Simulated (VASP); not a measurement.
# Sn (P6_3/mmc) in VASP: further runs

Sn is run at these levels: PBE; tasks: single point.

Everything below comes from runs of VASP 6.6.1. Logs are shortened: lines on timing, memory, paths and dates and some standing lists are left out, and cuts for length are marked.

### 1 The cell of the first run

The structure is hexagonal, space group P6_3/mmc (No. 194). The conventional cell has a = 4.691 Å, b = 4.691 Å, c = 7.711 Å, α = 90.00°, β = 90.00°, γ = 120.00°. Within 3.8 Å of Sn (site symmetry 3m) lie 4 Sn at 2.88 to 2.89 Å.

This isn't the form of Sn at room conditions, which is tetragonal (white tin).

### 2 Single point, PBE

File INCAR:

```
SYSTEM = Sn
  ALGO = Fast
  EDIFF = 1E-7
  ENCUT = 520
  GGA = PE
  ISIF = 2
  ISMEAR = 0
  LASPH = .True.
  LCHARG = .False.
  LREAL = .False.
  LWAVE = .False.
  NBANDS = 36
  NELM = 60
  PREC = Accurate
  SIGMA = 0.1
```

File KPOINTS:

```
k-points
0
Gamma
  12 12 6
  0 0 0
```

File POSCAR:

```
Sn
1.0
    4.6914700406      0.0000002962      0.0000000000
   -2.3457352768      4.0629320882      0.0000000000
    0.0000000000      0.0000000000      7.7109308558
Sn
4
Direct
    0.0000000000      0.0000000000      0.0000743315
    0.0000000000      0.0000000000      0.3749256685
    0.3333333333      0.6666666667      0.5000743315
    0.3333333333      0.6666666667      0.8749256685
```

Potentials or basis: VASP PAW PBE potentials, release 64 (Sn_d).

Run with:

```console
$ cat potpaw_PBE.64/Sn_d/POTCAR > POTCAR
$ mpirun -np 1 vasp_std > vasp.out
```

OUTCAR:

```text
SYSTEM = Sn
   EDIFF = 1E-7
   ENCUT = 520
   GGA = PE
   ISIF = 2
   ISMEAR = 0
   LASPH = .True.
   LREAL = .False.
   NELM = 60
   PREC = Accurate

 ion  position               nearest neighbor table
   1  0.000  0.000  0.000-   4 2.88   4 2.88   4 2.88   2 2.89
   2  0.000  0.000  0.375-   3 2.88   3 2.88   3 2.88   1 2.89
   3  0.333  0.667  0.500-   2 2.88   2 2.88   2 2.88   4 2.89
   4  0.333  0.667  0.875-   1 2.88   1 2.88   1 2.88   3 2.89

  LATTYP: Found a hexagonal cell.
 ALAT       =     4.6914700406
 C/A-ratio  =     1.6436065432

  Lattice vectors:

 A1 = (   4.6914700406,   0.0000002962,   0.0000000000)
 A2 = (  -2.3457352768,   4.0629320882,   0.0000000000)
 A3 = (   0.0000000000,   0.0000000000,   7.7109308558)

Analysis of symmetry for initial positions (statically):
=====================================================================
 Subroutine PRICEL returns:
 Original cell was already a primitive cell.

 Routine SETGRP: Setting up the symmetry group for a
 hexagonal supercell.

 Subroutine GETGRP returns: Found 24 space group operations
 (whereof  6 operations were pure point group operations)
 out of a pool of 24 trial point group operations.

The static configuration has the point symmetry C_3v.
 The point group associated with its full space group is D_6h.

Analysis of symmetry for dynamics (positions and initial velocities):
=====================================================================
 Subroutine PRICEL returns:
 Original cell was already a primitive cell.

 Routine SETGRP: Setting up the symmetry group for a
 hexagonal supercell.

 Subroutine GETGRP returns: Found 24 space group operations
 (whereof  6 operations were pure point group operations)
 out of a pool of 24 trial point group operations.

The dynamic configuration has the point symmetry C_3v.
 The point group associated with its full space group is D_6h.

 Subroutine INISYM returns: Found 24 space group operations
 (whereof  6 operations are pure point group operations),
 and found     1 'primitive' translations

----------------------------------------------------------------------------------------

                                     Primitive cell

  volume of cell :     146.9790

  direct lattice vectors                    reciprocal lattice vectors
     4.691470041  0.000000296  0.000000000     0.213152798  0.123063843  0.000000000
    -2.345735277  4.062932088  0.000000000    -0.000000016  0.246127659  0.000000000
     0.000000000  0.000000000  7.710930856     0.000000000  0.000000000  0.129686029

  length of vectors
     4.691470041  4.691470041  7.710930856     0.246127659  0.246127659  0.129686029

  position of ions in fractional coordinates (direct lattice)
     0.000000000  0.000000000  0.000074332
     0.000000000  0.000000000  0.374925668
     0.333333333  0.666666667  0.500074332
     0.333333333  0.666666667  0.874925668

  ion indices of the primitive-cell ions
   primitive index   ion index
                 1           1
                 2           2
                 3           3
                 4           4

----------------------------------------------------------------------------------------

 KPOINTS: k-points

Automatic generation of k-mesh.
 Grid dimensions read from file:
 generate k-points for:   12   12    6

 Generating k-lattice:

  Cartesian coordinates                     Fractional coordinates (reciprocal lattice)
     0.017762733  0.010255320  0.000000000     0.083333333  0.000000000  0.000000000
    -0.000000001  0.020510638  0.000000000    -0.000000000  0.083333333  0.000000000
     0.000000000  0.000000000  0.021614338     0.000000000  0.000000000  0.166666667

  Length of vectors
     0.020510638  0.020510638  0.021614338

  Shift w.r.t. Gamma in fractional coordinates (k-lattice)
     0.000000000  0.000000000  0.000000000

 Subroutine IBZKPT returns following result:
 ===========================================

 Found     76 irreducible k-points:

 Following reciprocal coordinates:
            Coordinates               Weight
  0.000000  0.000000  0.000000      1.000000
  0.083333 -0.000000  0.000000      6.000000
  0.166667 -0.000000  0.000000      6.000000
  0.250000 -0.000000  0.000000      6.000000
  0.333333 -0.000000  0.000000      6.000000
  0.416667 -0.000000  0.000000      6.000000
[... 16 lines left out ...]
  0.250000 -0.000000  0.166667     12.000000
  0.333333 -0.000000  0.166667     12.000000
 [... further k-points ...]
   k-points           NKPTS =     76   k-points in BZ     NKDIM =     76   number of bands    NBANDS=     36
   number of dos      NEDOS =    301   number of ions     NIONS =      4
   total plane-waves  NPLWV =  77760
   dimension x,y,z NGX =    36 NGY =   36 NGZ =   60
   dimension x,y,z NGXF=    72 NGYF=   72 NGZF=  120
   ions per type =               4
   NGX,Y,Z   is equivalent  to a cutoff of  12.76, 12.76, 12.94 a.u.
   NGXF,Y,Z  is equivalent  to a cutoff of  25.51, 25.51, 25.87 a.u.
 SYSTEM =  Sn
   PREC   = accura    normal or accurate (medium, high low for compatibility)
   ISTART =      0    job   : 0-new  1-cont  2-samecut
   ICHARG =      2    charge: 1-file 2-atom 10-const
   ISPIN  =      1    spin polarized calculation?
   LNONCOLLINEAR =      F non collinear calculations
   LSORBIT =      F    spin-orbit coupling
   LASPH  =      T    aspherical Exc in radial PAW
   ENCUT  =  520.0 eV  38.22 Ry    6.18 a.u.   8.72  8.72 14.34*2*pi/ulx,y,z
   NELM   =     60;   NELMIN=  2; NELMDL= -5     # of ELM steps
   EDIFF  = 0.1E-06   stopping-criterion for ELM
   LREAL  =      F    real-space projection
   EDIFFG = 0.1E-05   stopping-criterion for IOM
   NSW    =      0    number of steps for IOM
   IBRION =     -1    ionic relax: 0-MD 1-quasi-New 2-CG
   NFREE  =      0    steps in history (QN), initial steepest desc. (CG)
   ISIF   =      2    stress and relaxation
   ISYM   =      2    0-nonsym 1-usesym 2-fastsym
   POTIM  = 0.5000    time-step for ionic-motion
   TEBEG  =    0.0;   TEEND  =   0.0 temperature during run
   PSTRESS=    0.0 pullay stress
   NELECT =      56.0000    total number of electrons
   NUPDOWN=      -1.0000    fix difference up-down
   EMIN   =  10.00;   EMAX   =-10.00  energy-range for DOS
   EFERMI =   0.00;   METHOD = LEGACY
   ISMEAR =     0;   SIGMA  =   0.10  broadening in eV -4-tet -1-fermi 0-gaus
   EFERMI_NEDOS =   21; number of points for ismear=-14 and -15
   IALGO  =     68    algorithm
   IMIX   =      4    mixing-type and parameters
     AMIX     =   0.40;   BMIX     =  1.00
     AMIX_MAG =   1.60;   BMIX_MAG =  1.00
  volume/ion in A,a.u.               =      36.74       247.97
  Fermi-wavevector in a.u.,A,eV,Ry     =   1.186822  2.242769 19.164450  1.408547
  Thomas-Fermi vector in A             =   2.322987
   LORBIT       =      0    0 simple, 1 ext, 2 COOP (PROOUT), +10 PAW based schemes
   GGA     = PE    functional components
   LHFCALC =     F    Hartree Fock is set to
   AEXX    =    0.0000 exact exchange contribution
   IVDW    =     0    specifies the selected vdW correction
   LEPSILON=     F    determine dielectric tensor
   LRPA    =     F    only Hartree local field effects (RPA)
 non-spin polarized calculation
 RMM-DIIS sequential band-by-band and
 Gauss-broadening in eV      SIGMA  =   0.10
  energy-cutoff  :      520.00
  volume of cell :      146.98
 maximum number of plane-waves:      3980
 NGX is ok and might be reduce to    36

 number of electron      56.0000010 magnetization

 Free energy of the ion-electron system (eV)
  ---------------------------------------------------
  ext. energy  EPLUGINS =         0.00000000
  ---------------------------------------------------
  free energy    TOTEN  =       -15.32093201 eV

  energy without entropy =      -15.32006994  energy(sigma->0) =      -15.32050098

 E-fermi :   4.9837     XC(G=0):  -8.5530

 val. band max:        4.9634248296   @ k =   0.0833  -0.0000   0.0000
 cond. band min:       5.0843200268   @ k =   0.0000   0.0000   0.0000
 fundamental gap:      0.1208951972
 Fermi energy:         4.9836999576

 k-point     1 :       0.0000    0.0000    0.0000
  band No.  band energies     occupation
      1     -16.6942      2.00000
      2     -16.6942      2.00000
      3     -16.6502      2.00000
      4     -16.6502      2.00000
      5     -16.6502      2.00000
      6     -16.6292      2.00000
[... 28 lines left out ...]
     35       8.6386      0.00000
     36       9.7740      0.00000

 k-point     2 :       0.0833   -0.0000    0.0000
  band No.  band energies     occupation
      1     -16.6997      2.00000
      2     -16.6960      2.00000
      3     -16.6548      2.00000
      4     -16.6532      2.00000
      5     -16.6499      2.00000
      6     -16.6218      2.00000
[... 28 lines left out ...]
     35       8.8657      0.00000
     36      10.1010      0.00000

 k-point     3 :       0.1667   -0.0000    0.0000
  band No.  band energies     occupation
      1     -16.7093      2.00000
      2     -16.6999      2.00000
      3     -16.6644      2.00000
      4     -16.6601      2.00000
      5     -16.6481      2.00000
      6     -16.6102      2.00000
[... 28 lines left out ...]
     35       9.4591      0.00000
     36       9.9170      0.00000

 k-point     4 :       0.2500   -0.0000    0.0000
  band No.  band energies     occupation
      1     -16.7160      2.00000
      2     -16.7038      2.00000
      3     -16.6753      2.00000
      4     -16.6675      2.00000
      5     -16.6431      2.00000
      6     -16.6009      2.00000
[... 28 lines left out ...]
     35       9.7634      0.00000
     36      10.2651      0.00000

 k-point     5 :       0.3333   -0.0000    0.0000
  band No.  band energies     occupation
      1     -16.7179      2.00000
      2     -16.7064      2.00000
      3     -16.6859      2.00000
      4     -16.6733      2.00000
      5     -16.6342      2.00000
      6     -16.5941      2.00000
[... 655 lines left out ...]
 k-point    22 :       0.1667   -0.0000    0.1667
  band No.  band energies     occupation
      1     -16.7062      2.00000
      2     -16.6978      2.00000
      3     -16.6639      2.00000
      4     -16.6635      2.00000
      5     -16.6510      2.00000
      6     -16.6120      2.00000
[... 28 lines left out ...]
     35       9.3073      0.00000
     36      10.1951      0.00000

 k-point    23 :       0.2500   -0.0000    0.1667
  band No.  band energies     occupation
      1     -16.7125      2.00000
      2     -16.7018      2.00000
      3     -16.6734      2.00000
      4     -16.6707      2.00000
      5     -16.6461      2.00000
      6     -16.6025      2.00000
[... 28 lines left out ...]
     35      10.0355      0.00000
     36      10.0856      0.00000

 k-point    24 :       0.3333   -0.0000    0.1667
  band No.  band energies     occupation
      1     -16.7141      2.00000
      2     -16.7046      2.00000
      3     -16.6833      2.00000
      4     -16.6761      2.00000
      5     -16.6371      2.00000
      6     -16.5953      2.00000
[... 28 lines left out ...]
     35      10.4905      0.00000
     36      10.9386      0.00000

 [... further k-points ...]
[... 5 lines left out ...]
  --------------------------------------------------------------------------------------
  -------------------------------------------------------------------------------------
  Total       -0.0370815     -0.0370815     -0.0262482     -0.0000000     -0.0000000      0.0000000
  in kB       -0.4042148     -0.4042148     -0.2861245     -0.0000000     -0.0000000      0.0000000
  external PRESSURE =      -0.3648513 kB  Pullay stress =       0.0000000 kB

 VOLUME and BASIS-vectors are now :
 -----------------------------------------------------------------------------
  energy-cutoff  :      520.00
  volume of cell :      146.98
      direct lattice vectors                 reciprocal lattice vectors
     4.691470041  0.000000296  0.000000000     0.213152798  0.123063843  0.000000000
    -2.345735277  4.062932088  0.000000000    -0.000000016  0.246127659  0.000000000
     0.000000000  0.000000000  7.710930856     0.000000000  0.000000000  0.129686029

 POSITION                                       TOTAL-FORCE (eV/Angst)
 -----------------------------------------------------------------------------------
      0.00000      0.00000      0.00057        -0.000000     -0.000000      0.002105
      0.00000      0.00000      2.89103        -0.000000      0.000000     -0.002105
     -0.00000      2.70862      3.85604         0.000000     -0.000000      0.002105
     -0.00000      2.70862      6.74649         0.000000     -0.000000     -0.002105
 -----------------------------------------------------------------------------------
    total drift:                                0.000000     -0.000000     -0.000000

  FREE ENERGIE OF THE ION-ELECTRON SYSTEM (eV)
  ---------------------------------------------------
  free  energy   TOTEN  =       -15.3209320052 eV

  energy  without entropy=      -15.3200699449  energy(sigma->0) =      -15.32050098
```

Wall time 4.7 min (1 thread of Intel Xeon Platinum 8488C (Sapphire Rapids), shared host); peak memory 0.44 GiB.

What came out:

* Free energy: -15.3209 eV
* Pressure: 0.0 GPa
* Band gap on the k mesh: zero (bands 28 and 29 overlap by 0.09 eV)

Forces in eV/Å, atoms in the order of the input:
```
Sn   0.000  0.000  0.002
Sn   0.000  0.000 -0.002
Sn   0.000  0.000  0.002
Sn   0.000  0.000 -0.002
```

Caveat: spin-orbit coupling is left out, which moves the levels of the heavy elements.

### 3 Single point, PBE

File INCAR:

```
  PREC = Accurate
  ENCUT = 520
  EDIFF = 1E-6
  ISMEAR = 0
  SIGMA = 0.1
  LREAL = F
  LASPH = T
  NELM = 60
  ALGO = Fast
  ISIF = 2
  LWAVE = F
  LCHARG = T
  GGA = PE
  LELF = T
  LVHAR = T
  NBANDS = 36
```

File KPOINTS:

```
regular mesh
0
Gamma
  12 12 6
```

POSCAR is that of step 2.

Potentials or basis: VASP PAW PBE potentials, release 64 (Sn_d).

Run with:

```console
$ cat potpaw_PBE.64/Sn_d/POTCAR > POTCAR
$ mpirun -np 1 vasp_std > vasp.out
```

Run time: 4.4 min. Hardware: 1 thread of Intel Xeon Platinum 8488C (Sapphire Rapids), shared host; peak memory 0.44 GiB.

Results (log left out):

```
Free energy            : -15.3209 eV
Pressure               : -0.1 GPa
Band gap on the k mesh : zero (bands 28 and 29 overlap by 0.09 eV)
```

Forces in eV/Å, atoms in the order of the input:
```
Sn   0.000  0.000  0.002
Sn   0.000  0.000 -0.002
Sn   0.000  0.000  0.002
Sn   0.000  0.000 -0.002
```

Levels at points of the mesh, in eV from the Fermi level:
| k point | band 24 | band 25 | band 26 | band 27 | band 28 | band 29 | band 30 | band 31 | band 32 | band 33 |
| --- | --- | --- | --- | --- | --- | --- | --- | --- | --- | --- |
| (0.00, 0.00, 0.00) | -1.15 | -1.12 | -1.12 | -0.38 | -0.06 | 0.10 | 0.10 | 1.92 | 1.92 | 2.26 |
| (0.50, 0.00, 0.00) | -5.65 | -3.35 | -2.30 | -1.99 | -1.09 | 0.61 | 1.05 | 3.11 | 3.13 | 3.49 |
| (0.00, 0.00, 0.50) | -4.08 | -0.64 | -0.64 | -0.64 | -0.64 | 0.19 | 0.19 | 2.78 | 2.78 | 2.78 |
| (0.50, 0.00, 0.50) | -6.43 | -1.92 | -1.92 | -1.80 | -1.80 | 0.42 | 0.42 | 1.93 | 1.93 | 4.88 |

Caveat: spin-orbit coupling is left out, which moves the levels of the heavy elements.

The gap in the log of VASP goes by the Fermi energy; the results here count the filled bands.